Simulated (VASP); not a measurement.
A run of VASP 6.6.1 is set up as follows.

Contents of INCAR:

```
PREC = Accurate
ENCUT = 500
EDIFF = 1E-6
ISMEAR = 0
SIGMA = 0.1
LREAL = False
LASPH = True
NELM = 120
ALGO = Normal
ISIF = 2
LWAVE = False
LCHARG = False
GGA = PE
IVDW = 12
NBANDS = 23
GGA_COMPAT = False
```

File KPOINTS:

```
Automatic mesh
0
Gamma
  8 8 14
```

POSCAR

```
Si4Ru
1.0
    5.2930701862      0.0000000000      0.0000000000
    0.0000000000      5.2930701862      0.0000000000
    0.0000000000      0.0000000000      2.7883563741
Si Ru
4 1
Direct
    0.2263757323      0.7736242677      0.5000000000
    0.7736242677      0.7736242677      0.5000000000
    0.2263757323      0.2263757323      0.5000000000
    0.7736242677      0.2263757323      0.5000000000
    0.5000000000      0.5000000000      0.0000000000
```

Potentials or basis: VASP PAW PBE potentials, release 64 (Si, Ru_pv).

The run is started by

```sh
$ cat potpaw_PBE.64/Si/POTCAR potpaw_PBE.64/Ru_pv/POTCAR > POTCAR
$ mpirun -np 1 vasp_std > vasp.out
```

Task: Predict the dispersion energy per atom.

Result: -0.425 eV.

Task: What does it give for the pressure?

Result: -4.5 GPa.

Task: Predict the largest force.

Result: 0.013 eV/Å.

Task: Estimate the band gap on the k mesh.

Result: Zero (bands 15 and 16 overlap by 0.98 eV).

Stress tensor (GPa, compression positive):
```
-4.56  0.00  0.00
 0.00 -4.56  0.00
 0.00  0.00 -4.48
```

Caveat: the cell stands under tension.

Run time: the PBE+D3(BJ) single point behind this (5 atoms in its input) took 1.8 min on one MPI rank of Intel Xeon 8481C. The host was shared with other jobs, which can slow a run.
